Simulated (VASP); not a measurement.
# BaB5 (P6/mmm) in VASP: single point with PBE

Aim: the single point of BaB5 with PBE.

All numbers are computed with VASP 6.6.1; they aren't measurements. Logs are shortened: lines on timing, memory, paths and dates and some standing lists are left out, and cuts for length are marked.

### 1 The cell of the first run

The structure is hexagonal, space group P6/mmm (No. 191). The conventional cell has a = 4.851 Å, b = 4.851 Å, c = 3.982 Å, α = 90.00°, β = 90.00°, γ = 120.00°. Ba (site symmetry 6/mmm) has 18 B at 2.80 to 3.14 Å within 3.7 Å. Within 3.2 Å of B (site symmetry mmm) lie 8 B at 2.43 Å and 4 Ba at 3.14 Å. Within 3.2 Å of B (site symmetry -6m2) lie 9 B at 2.43 to 2.80 Å and 3 Ba at 2.80 Å.

The cell was generated, and may not be a known phase.

### 2 Single point, PBE

Input file INCAR:

```
PREC = Accurate
ENCUT = 1230
EDIFF = 1E-6
ISMEAR = 0
SIGMA = 0.1
LREAL = F
LASPH = T
NELM = 120
ALGO = Normal
ISIF = 2
LWAVE = F
LCHARG = F
GGA = PE
NBANDS = 22
GGA_COMPAT = F
```

Input file KPOINTS:

```
regular mesh
0
Gamma
  6 6 4
```

Input file POSCAR:

```
BaB5
1.0
    4.8513287400      0.0000000000      0.0000000000
   -2.4256643700      4.2013739300      0.0000000000
    0.0000000000      0.0000000000      3.9816478800
Ba B
1 5
Direct
    0.0000000000      0.0000000000      0.0000000000
    0.5000000000      0.0000000000      0.5000000000
    0.5000000000      0.5000000000      0.5000000000
    0.0000000000      0.5000000000      0.5000000000
    0.3333333300      0.6666666700      0.0000000000
    0.6666666700      0.3333333300      0.0000000000
```

Potentials or basis: VASP PAW PBE potentials, release 64 (Ba_sv, B_h).

Launch:

```bash
> cat potpaw_PBE.64/Ba_sv/POTCAR potpaw_PBE.64/B_h/POTCAR > POTCAR
> mpirun -np 1 vasp_std > vasp.out
```

OUTCAR:

```text
PREC = Accurate
   ENCUT = 1230
   EDIFF = 1E-6
   ISMEAR = 0
   LREAL = F
   LASPH = T
   NELM = 120
   ISIF = 2
   GGA = PE

 ion  position               nearest neighbor table
   1  0.000  0.000  0.000-   5 2.80   6 2.80   5 2.80   6 2.80   6 2.80   5 2.80
   2  0.500  0.000  0.500-
   3  0.500  0.500  0.500-
   4  0.000  0.500  0.500-
   5  0.333  0.667  0.000-   1 2.80   1 2.80   1 2.80
   6  0.667  0.333  0.000-   1 2.80   1 2.80   1 2.80

  LATTYP: Found a hexagonal cell.
 ALAT       =     4.8513287400
 C/A-ratio  =     0.8207334719

  Lattice vectors:

 A1 = (   4.8513287400,   0.0000000000,   0.0000000000)
 A2 = (  -2.4256643700,   4.2013739300,   0.0000000000)
 A3 = (   0.0000000000,   0.0000000000,   3.9816478800)

Analysis of symmetry for initial positions (statically):
=====================================================================
 Subroutine PRICEL returns:
 Original cell was already a primitive cell.

 Routine SETGRP: Setting up the symmetry group for a
 hexagonal supercell.

 Subroutine GETGRP returns: Found 24 space group operations
 (whereof 24 operations were pure point group operations)
 out of a pool of 24 trial point group operations.

The static configuration has the point symmetry D_6h.

Analysis of symmetry for dynamics (positions and initial velocities):
=====================================================================
 Subroutine PRICEL returns:
 Original cell was already a primitive cell.

 Routine SETGRP: Setting up the symmetry group for a
 hexagonal supercell.

 Subroutine GETGRP returns: Found 24 space group operations
 (whereof 24 operations were pure point group operations)
 out of a pool of 24 trial point group operations.

The dynamic configuration has the point symmetry D_6h.

 Subroutine INISYM returns: Found 24 space group operations
 (whereof 24 operations are pure point group operations),
 and found     1 'primitive' translations

----------------------------------------------------------------------------------------

                                     Primitive cell

  volume of cell :      81.1549

  direct lattice vectors                    reciprocal lattice vectors
     4.851328740  0.000000000  0.000000000     0.206129094  0.119008688  0.000000000
    -2.425664370  4.201373930  0.000000000     0.000000000  0.238017376  0.000000000
     0.000000000  0.000000000  3.981647880     0.000000000  0.000000000  0.251152294

  length of vectors
     4.851328740  4.851328739  3.981647880     0.238017376  0.238017376  0.251152294

  position of ions in fractional coordinates (direct lattice)
     0.000000000  0.000000000  0.000000000
     0.500000000  0.000000000  0.500000000
     0.500000000  0.500000000  0.500000000
     1.000000000  0.500000000  0.500000000
     0.333333330  0.666666670  0.000000000
     0.666666670  0.333333330  0.000000000

  ion indices of the primitive-cell ions
   primitive index   ion index
                 1           1
                 2           2
                 3           3
                 4           4
                 5           5
                 6           6

----------------------------------------------------------------------------------------

 KPOINTS: regular mesh

Automatic generation of k-mesh.
 Grid dimensions read from file:
 generate k-points for:    6    6    4

 Generating k-lattice:

  Cartesian coordinates                     Fractional coordinates (reciprocal lattice)
     0.034354849  0.019834781  0.000000000     0.166666667 -0.000000000  0.000000000
     0.000000000  0.039669563  0.000000000     0.000000000  0.166666667  0.000000000
     0.000000000  0.000000000  0.062788074     0.000000000  0.000000000  0.250000000

  Length of vectors
     0.039669563  0.039669563  0.062788074

  Shift w.r.t. Gamma in fractional coordinates (k-lattice)
     0.000000000  0.000000000  0.000000000

 Subroutine IBZKPT returns following result:
 ===========================================

 Found     21 irreducible k-points:

 Following reciprocal coordinates:
            Coordinates               Weight
  0.000000  0.000000  0.000000      1.000000
  0.166667 -0.000000  0.000000      6.000000
  0.333333  0.000000  0.000000      6.000000
  0.500000  0.000000  0.000000      3.000000
  0.166667  0.166667  0.000000      6.000000
  0.333333  0.166667  0.000000     12.000000
[... 13 lines left out ...]
  0.333333  0.166667  0.500000     12.000000
  0.333333  0.333333  0.500000      2.000000
   k-points           NKPTS =     21   k-points in BZ     NKDIM =     21   number of bands    NBANDS=     22
   number of dos      NEDOS =    301   number of ions     NIONS =      6
   total plane-waves  NPLWV = 150528
   dimension x,y,z NGX =    56 NGY =   56 NGZ =   48
   dimension x,y,z NGXF=   112 NGYF=  112 NGZF=   96
   ions per type =               1   5
   NGX,Y,Z   is equivalent  to a cutoff of  19.19, 19.19, 20.04 a.u.
   NGXF,Y,Z  is equivalent  to a cutoff of  38.38, 38.38, 40.08 a.u.
 SYSTEM =  unknown system
   PREC   = accura    normal or accurate (medium, high low for compatibility)
   ISTART =      0    job   : 0-new  1-cont  2-samecut
   ICHARG =      2    charge: 1-file 2-atom 10-const
   ISPIN  =      1    spin polarized calculation?
   LNONCOLLINEAR =      F non collinear calculations
   LSORBIT =      F    spin-orbit coupling
   LASPH  =      T    aspherical Exc in radial PAW
   ENCUT  = 1230.0 eV  90.40 Ry    9.51 a.u.  13.87 13.87 11.39*2*pi/ulx,y,z
   NELM   =    120;   NELMIN=  2; NELMDL= -5     # of ELM steps
   EDIFF  = 0.1E-05   stopping-criterion for ELM
   LREAL  =      F    real-space projection
[... 7 lines left out ...]
   TEBEG  =    0.0;   TEEND  =   0.0 temperature during run
   PSTRESS=    0.0 pullay stress
   NELECT =      25.0000    total number of electrons
   NUPDOWN=      -1.0000    fix difference up-down
   EMIN   =  10.00;   EMAX   =-10.00  energy-range for DOS
   EFERMI =   0.00;   METHOD = LEGACY
   ISMEAR =     0;   SIGMA  =   0.10  broadening in eV -4-tet -1-fermi 0-gaus
   EFERMI_NEDOS =   21; number of points for ismear=-14 and -15
   IALGO  =     38    algorithm
   IMIX   =      4    mixing-type and parameters
     AMIX     =   0.40;   BMIX     =  1.00
     AMIX_MAG =   1.60;   BMIX_MAG =  1.00
  volume/ion in A,a.u.               =      13.53        91.28
  Fermi-wavevector in a.u.,A,eV,Ry     =   1.105647  2.089370 16.632517  1.222456
  Thomas-Fermi vector in A             =   2.242137
   LORBIT       =      0    0 simple, 1 ext, 2 COOP (PROOUT), +10 PAW based schemes
   GGA     = PE    functional components
   LHFCALC =     F    Hartree Fock is set to
   AEXX    =    0.0000 exact exchange contribution
   IVDW    =     0    specifies the selected vdW correction
   LEPSILON=     F    determine dielectric tensor
   LRPA    =     F    only Hartree local field effects (RPA)
 non-spin polarized calculation
 Gauss-broadening in eV      SIGMA  =   0.10
  energy-cutoff  :     1230.00
  volume of cell :       81.15
 maximum number of plane-waves:      7978
 NGX is ok and might be reduce to    56

 number of electron      25.0000000 magnetization

 Free energy of the ion-electron system (eV)
  ---------------------------------------------------
  ext. energy  EPLUGINS =         0.00000000
  ---------------------------------------------------
  free energy    TOTEN  =       -24.82690217 eV

  energy without entropy =      -24.82156871  energy(sigma->0) =      -24.82423544

 E-fermi :   4.8616     XC(G=0): -10.6403

 val. band max:        4.8036811153   @ k =   0.0000   0.0000   0.2500
 cond. band min:       4.9120581001   @ k =   0.3333   0.1667   0.0000
 fundamental gap:      0.1083769848
 Fermi energy:         4.8616446597

 k-point     1 :       0.0000    0.0000    0.0000
  band No.  band energies     occupation
      1     -21.6198      2.00000
      2      -7.3121      2.00000
      3      -7.3121      2.00000
      4      -6.7264      2.00000
      5      -6.0689      2.00000
      6      -1.3785      2.00000
[... 14 lines left out ...]
     21       8.9544      0.00000
     22       9.7398      0.00000

 k-point     2 :       0.1667   -0.0000    0.0000
  band No.  band energies     occupation
      1     -21.6131      2.00000
      2      -7.7579      2.00000
      3      -7.3687      2.00000
      4      -6.7017      2.00000
      5      -5.4481      2.00000
      6      -2.3339      2.00000
[... 14 lines left out ...]
     21       9.6528      0.00000
     22      10.2911      0.00000

 k-point     3 :       0.3333    0.0000    0.0000
  band No.  band energies     occupation
      1     -21.5997      2.00000
      2      -8.2654      2.00000
      3      -7.4759      2.00000
      4      -6.6512      2.00000
      5      -4.5596      2.00000
      6      -3.0846      2.00000
[... 14 lines left out ...]
     21      10.0522      0.00000
     22      10.1092      0.00000

 k-point     4 :       0.5000    0.0000    0.0000
  band No.  band energies     occupation
      1     -21.5929      2.00000
      2      -8.4529      2.00000
      3      -7.5269      2.00000
      4      -6.6255      2.00000
      5      -4.2165      2.00000
      6      -3.2293      2.00000
[... 14 lines left out ...]
     21      10.5841      0.00000
     22      10.6693      0.00000

 k-point     5 :       0.1667    0.1667    0.0000
  band No.  band energies     occupation
      1     -21.6031      2.00000
      2      -8.1122      2.00000
      3      -7.5291      2.00000
      4      -6.6640      2.00000
      5      -4.6952      2.00000
      6      -2.9415      2.00000
[... 14 lines left out ...]
     21       9.6949      0.00000
     22      10.4620      0.00000

 k-point     6 :       0.3333    0.1667    0.0000
  band No.  band energies     occupation
      1     -21.5929      2.00000
      2      -8.3374      2.00000
      3      -7.7288      2.00000
      4      -6.6257      2.00000
      5      -3.9221      2.00000
      6      -3.2606      2.00000
[... 14 lines left out ...]
     21       9.8029      0.00000
     22      10.2216      0.00000

 k-point     7 :       0.3333    0.3333    0.0000
  band No.  band energies     occupation
      1     -21.5895      2.00000
      2      -8.1287      2.00000
      3      -8.1287      2.00000
      4      -6.6130      2.00000
      5      -3.3255      2.00000
      6      -3.3255      2.00000
[... 249 lines left out ...]
      6      -2.3473      2.00000
[... 14 lines left out ...]
     21      11.1412      0.00000
     22      11.1429      0.00000

 k-point    18 :       0.5000    0.0000    0.5000
  band No.  band energies     occupation
      1     -21.5257      2.00000
      2      -7.9536      2.00000
      3      -7.6109      2.00000
      4      -7.3146      2.00000
      5      -3.9310      2.00000
      6      -2.2436      2.00000
[... 14 lines left out ...]
     21      10.4600      0.00000
     22      10.9171      0.00000

 k-point    19 :       0.1667    0.1667    0.5000
  band No.  band energies     occupation
      1     -21.5349      2.00000
      2      -7.7680      2.00000
      3      -7.6592      2.00000
      4      -7.2983      2.00000
      5      -3.7599      2.00000
      6      -2.5055      2.00000
[... 14 lines left out ...]
     21      11.2111      0.00000
     22      11.3611      0.00000

 k-point    20 :       0.3333    0.1667    0.5000
  band No.  band energies     occupation
      1     -21.5257      2.00000
      2      -7.8622      2.00000
      3      -7.6144      2.00000
      4      -7.4412      2.00000
      5      -3.7959      2.00000
      6      -2.5544      2.00000
[... 14 lines left out ...]
     21      10.7473      0.00000
     22      10.9563      0.00000

 k-point    21 :       0.3333    0.3333    0.5000
  band No.  band energies     occupation
      1     -21.5227      2.00000
      2      -7.7196      2.00000
      3      -7.7196      2.00000
      4      -7.5623      2.00000
      5      -3.3615      2.00000
      6      -3.3615      2.00000
[... 14 lines left out ...]
     21      10.5030      0.00000
     22      10.5033      0.00000

------------------------ aborting loop because EDIFF is reached ----------------------------------------

  FORCE on cell =-STRESS in cart. coord.  units (eV):
  Direction    XX          YY          ZZ          XY          YZ          ZX
  --------------------------------------------------------------------------------------
  -------------------------------------------------------------------------------------
  Total       -2.6304755     -2.6304755    -15.9806473      0.0000000      0.0000000      0.0000000
  in kB      -51.9313899    -51.9313898   -315.4932403      0.0000000      0.0000000      0.0000000
  external PRESSURE =    -139.7853400 kB  Pullay stress =       0.0000000 kB

 VOLUME and BASIS-vectors are now :
 -----------------------------------------------------------------------------
  energy-cutoff  :     1230.00
  volume of cell :       81.15
      direct lattice vectors                 reciprocal lattice vectors
     4.851328740  0.000000000  0.000000000     0.206129094  0.119008688  0.000000000
    -2.425664370  4.201373930  0.000000000     0.000000000  0.238017376  0.000000000
     0.000000000  0.000000000  3.981647880     0.000000000  0.000000000  0.251152294

 POSITION                                       TOTAL-FORCE (eV/Angst)
 -----------------------------------------------------------------------------------
      0.00000      0.00000      0.00000        -0.000000      0.000000      0.000000
      2.42566      0.00000      1.99082         0.000000      0.000000      0.000000
      1.21283      2.10069      1.99082         0.000000      0.000000      0.000000
     -1.21283      2.10069      1.99082        -0.000000      0.000000      0.000000
     -0.00000      2.80092      0.00000        -0.000000      0.000000      0.000000
      2.42566      1.40046      0.00000         0.000000      0.000000      0.000000
 -----------------------------------------------------------------------------------
    total drift:                               -0.000000      0.000000      0.000000

  FREE ENERGIE OF THE ION-ELECTRON SYSTEM (eV)
  ---------------------------------------------------
  free  energy   TOTEN  =       -24.8269021729 eV

  energy  without entropy=      -24.8215687055  energy(sigma->0) =      -24.82423544
```

It took 98 s on 1 thread of AMD EPYC 7R13 (Zen 3), shared host; peak memory 0.41 GiB.

Results:

```yaml
Free_energy: -24.8269 eV
Pressure: -14.0 GPa
Band_gap_on_the_k_mesh: zero (an odd number of electrons rules out a gap without spin polarisation)
```

Caveat: the k points lie up to 0.39 Å⁻¹ apart, too coarse for converged energies and pressures of a metal; spin-orbit coupling is left out, which moves the levels of the heavy elements; an odd number of electrons without spin polarisation forces a metal; a magnetic or distorted state may lie lower.

The gap in the log of VASP goes by the Fermi energy; the results here count the filled bands.